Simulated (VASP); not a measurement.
A run of VASP 6.6.1 is set up as follows.

File INCAR:

```
SYSTEM = K
PREC = Accurate
ENCUT = 500
EDIFF = 1E-6
ISMEAR = 0
SIGMA = 0.1
LREAL = .FALSE.
LASPH = .TRUE.
NELM = 120
ALGO = Normal
ISIF = 2
LWAVE = .FALSE.
LCHARG = .TRUE.
GGA = PE
IVDW = 12
LELF = .TRUE.
LVHAR = .TRUE.
NBANDS = 10
GGA_COMPAT = .FALSE.
```

Contents of KPOINTS:

```
regular mesh
0
G
  12 12 12
  0 0 0
```

File POSCAR:

```
K
1.0
   -2.5798250631      2.5798250631      2.5798250631
    2.5798250631     -2.5798250631      2.5798250631
    2.5798250631      2.5798250631     -2.5798250631
K
1
Direct
    0.0000000000      0.0000000000      0.0000000000
```

Potentials or basis: VASP PAW PBE potentials, release 64 (K_sv).

Run with:

```console
$ cat potpaw_PBE.64/K_sv/POTCAR > POTCAR
$ mpirun -np 1 vasp_std > vasp.out
```

What does it give for the dispersion energy per atom?

-0.122 eV.

Predict the pressure.

0.0 GPa.

Estimate the band gap on the k mesh.

zero (an odd number of electrons rules out a gap without spin polarisation).

The PBE+D3(BJ) single point behind this took 34 s (wall time) on one MPI rank of Intel Xeon 8481C. The host was shared with other jobs, which can slow a run.
